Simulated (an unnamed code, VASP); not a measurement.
# Ca13F24 in VASP and in the unnamed code

```xyz
37
Lattice="3.8331 0.0000 0.0000 0.0000 11.4992 0.0000 0.0000 0.0000 25.8415" Properties=species:S:1:pos:R:3 pbc="T T T"
Ca    1.9165    3.2128    7.5892
Ca    0.0000    6.5376    8.4487
Ca    1.9165    9.5933    9.3643
Ca    0.0000    1.2195   10.1179
Ca    1.9165    4.4664   11.1049
Ca    0.0000    7.6746   12.0747
Ca    1.9165   10.8603   12.9208
Ca    0.0000    2.5469   13.7669
Ca    1.9165    5.7551   14.7366
Ca    0.0000    9.0020   15.7236
Ca    1.9165    0.6282   16.4772
Ca    0.0000    3.6839   17.3928
Ca    1.9165    7.0087   18.2524
F     1.9165    7.7250    8.0320
F     0.0000    2.1369    7.8811
F     0.0000   10.7787    8.8702
F     1.9165    5.0915    8.7999
F     1.9165    2.5301    9.7495
F     0.0000    8.3137    9.8504
F     0.0000    5.7633   10.6362
F     1.9165    0.0028   10.6584
F     1.9165    8.9478   11.6011
F     0.0000    3.1980   11.5289
F     0.0000    0.6324   12.4324
F     1.9165    6.3806   12.4786
F     1.9165    3.8409   13.3629
F     0.0000    9.5891   13.4092
F     0.0000    7.0235   14.3127
F     1.9165    1.2737   14.2404
F     1.9165   10.2187   15.1831
F     0.0000    4.4582   15.2053
F     0.0000    1.9078   15.9912
F     1.9165    7.6913   16.0920
F     1.9165    5.1300   17.0416
F     0.0000   10.9419   16.9713
F     0.0000    8.0846   17.9605
F     1.9165    2.4965   17.8096
```

Alike in both runs: functional PBEsol; k mesh 7 × 3 × 1; occupations gaussian, width 0.05 eV; no spin polarisation.

The unnamed code relaxed the structure, and its values are those at the end. VASP's run is a single point on that final structure, the one shown.

|  | VASP | unnamed code |
| --- | --- | --- |
| version | VASP 6.6.1 | unnamed code |
| potentials or method | VASP PAW PBE potentials, release 64 (Ca_sv, F) | scalar-relativistic, plane waves, PAW |
| plane-wave cutoff (eV) | 520 | 420 |
| valence electrons in the cell | 298 | 298 |

|  | VASP | unnamed code | unnamed code less VASP |
| --- | --- | --- | --- |
| gap on the k mesh at the Fermi level (eV) | none | none | - |
| rms of the force components (eV/Å) | 0.020 | 0.006 | -0.0137 |
| work function, face that differs most (eV) | 2.78 | 2.78 | +0.002 |

VASP's potentials were made for PBE, not for PBEsol. A gap of «none» marks a metal or a gap that the smearing closes. The unnamed code's warnings: xc potential rough in thin density.

How long it took:

- unnamed code: 10 min of wall time on 4 threads of an Arm Neoverse V1, started by `dft run input.yaml --threads 4 --pin off --max-ram 10240MiB --backend cpu --events-out ev --progress --plain --runs-dir out`.

Each time is that of a single run on a shared host, so it is rough. The unnamed code's time covers its whole relaxation, of 6 steps. The unnamed code was a development build. These times show the scale of the cost.
